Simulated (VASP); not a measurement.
Here is a VASP 6.6.1 calculation.

The input INCAR:

```
SYSTEM = BaTe
PREC     = Accurate       ! precision mode
ENCUT    = 520            ! plane-wave cutoff, eV
EDIFF    = 1E-6           ! SCF threshold, eV
ISMEAR   = 0              ! smearing method
SIGMA    = 0.05           ! smearing width, eV
LREAL    = .False.        ! projectors in reciprocal space
LASPH    = .True.         ! aspherical terms in the spheres
NELM     = 60             ! most SCF steps
ALGO     = Normal         ! electronic algorithm
ISIF     = 2              ! what is computed and relaxed
LWAVE    = .False.        ! write WAVECAR
LCHARG   = .True.         ! write CHGCAR
GGA      = PS             ! functional
LELF     = .True.         ! ELF
LVHAR    = .True.       
NBANDS   = 15             ! bands
```

KPOINTS

```
regular mesh
0
Gamma
  6 6 6
  0 0 0
```

POSCAR

```
BaTe
1.0
    3.9214687200      0.0000000000      0.0000000000
    0.0000000000      3.9214687200      0.0000000000
    0.0000000000      0.0000000000      3.9214687200
Ba Te
1 1
Direct
    0.0000000000      0.0000000000      0.0000000000
    0.5000000000      0.5000000000      0.5000000000
```

Potentials or basis: VASP PAW PBE potentials, release 64 (Ba_sv, Te).

Launch:

```console
$ cat potpaw_PBE.64/Ba_sv/POTCAR potpaw_PBE.64/Te/POTCAR > POTCAR
$ mpirun -np 1 vasp_std > vasp.out
```

What does it give for the pressure?

10.7 GPa.

Predict the band gap on the k mesh.

zero (bands 8 and 9 overlap by 0.06 eV).

Caveat: the cell differs from its parent crystal (strain -0.080 along x and y, -0.080 along z); the cell stands under pressure; semilocal functionals underestimate gaps, and a narrow one can read as zero; the PAW data sets were made with another functional, which shifts forces and pressure a little; spin-orbit coupling is left out, which moves the levels of the heavy elements.

Timing: the PBEsol single point behind this (2 atoms in its input) took 13 s on one MPI rank of Intel Xeon Platinum 8488C (Sapphire Rapids). The host was shared with other jobs.
